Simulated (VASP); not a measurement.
Crystal: NbC (Niobocarbide).

```
Nb C
1.0
     0.00000    2.23455    2.23455
     2.23455    0.00000    2.23455
     2.23455    2.23455    0.00000
Nb C
1 1
Direct
  0.00000 0.00000 0.00000
  0.50000 0.50000 0.50000
```

Base run:

```yaml
Program: VASP 6.6.1
Functional: BLYP
Potentials_or_basis: VASP PAW PBE potentials, release 64 (Nb_sv, C)
Cutoff: 600 eV
k_mesh: 10 × 10 × 10
Occupations: fermi-dirac, width 0.05 eV
Spin: no spin polarisation
```

Its results: pressure 13.9 GPa.

Task: After a change of settings the same cell gave: pressure -9.1 GPa. Which change was it?
A. occupations from fermi-dirac, width 0.05 eV to fermi-dirac, width 0.1 eV; dispersion from none to D4
B. functional from BLYP to PBE
C. functional from BLYP to PBEsol; k mesh from 10 × 10 × 10 to 8 × 8 × 8
D. functional from BLYP to LDA; potentials or basis from VASP PAW PBE potentials, release 64 (Nb_sv, C) to VASP PAW LDA potentials, release 64 (Nb_sv, C)

Result: D.

Caveats: the PAW data sets were made with another functional, which shifts forces and pressure a little (some runs).

Run times: 11 timed runs behind this (inputs of 2 atoms) took 11 to 36 s of wall time each (median 12 s), on one MPI rank of Intel Xeon 6975P-C (Granite Rapids) or Intel Xeon Platinum 8259CL (Skylake/Cascade Lake). The hosts were shared with other jobs.
